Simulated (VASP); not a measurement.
A run of VASP 6.6.1 is set up as follows.

File INCAR:

```
SYSTEM = CrSbC3
ALGO = Normal
EDIFF = 1E-6
ENCUT = 520
GGA = PE
ISIF = 2
ISMEAR = 0
LASPH = .TRUE.
LCHARG = .FALSE.
LREAL = .FALSE.
LWAVE = .FALSE.
NBANDS = 22
NELM = 80
PREC = Accurate
SIGMA = 0.1
```

File KPOINTS:

```
k-points
0
G
  4 4 4
  0 0 0
```

The input POSCAR:

```
CrSbC3
1.0
    4.0306109292      0.0000000000      0.0000000000
    0.0000000000      4.0306109292      0.0000000000
    0.0000000000      0.0000000000      3.8461510192
Cr Sb C
1 1 3
Direct
    0.5000000000      0.5000000000      0.4472604607
    0.0000000000      0.0000000000      0.1588028250
    0.5000000000      0.5000000000      0.9351451348
    0.0000000000      0.5000000000      0.4593957897
    0.5000000000      0.0000000000      0.4593957897
```

Potentials or basis: VASP PAW PBE potentials, release 64 (Cr_pv, Sb, C).

Command:

```sh
$ cat potpaw_PBE.64/Cr_pv/POTCAR potpaw_PBE.64/Sb/POTCAR potpaw_PBE.64/C/POTCAR > POTCAR
$ mpirun -np 1 vasp_std > vasp.out
```

(1) Estimate the largest force.

(2) What does it give for the band gap on the k mesh?

(3) What does it give for the pressure?

## Answers

(1) 0.061 eV/Å.

(2) zero (an odd number of electrons rules out a gap without spin polarisation).

(3) 0.1 GPa.

Caveat: the k points lie up to 0.41 Å⁻¹ apart, too coarse for converged energies and pressures of a metal; spin-orbit coupling is left out, which moves the levels of the heavy elements; the run has no spin polarisation.

Cost: the PBE single point behind this (5 atoms in its input) took 19 s of wall time on one MPI rank of Intel Xeon Platinum 8559C (Emerald Rapids). The host was shared with other jobs.
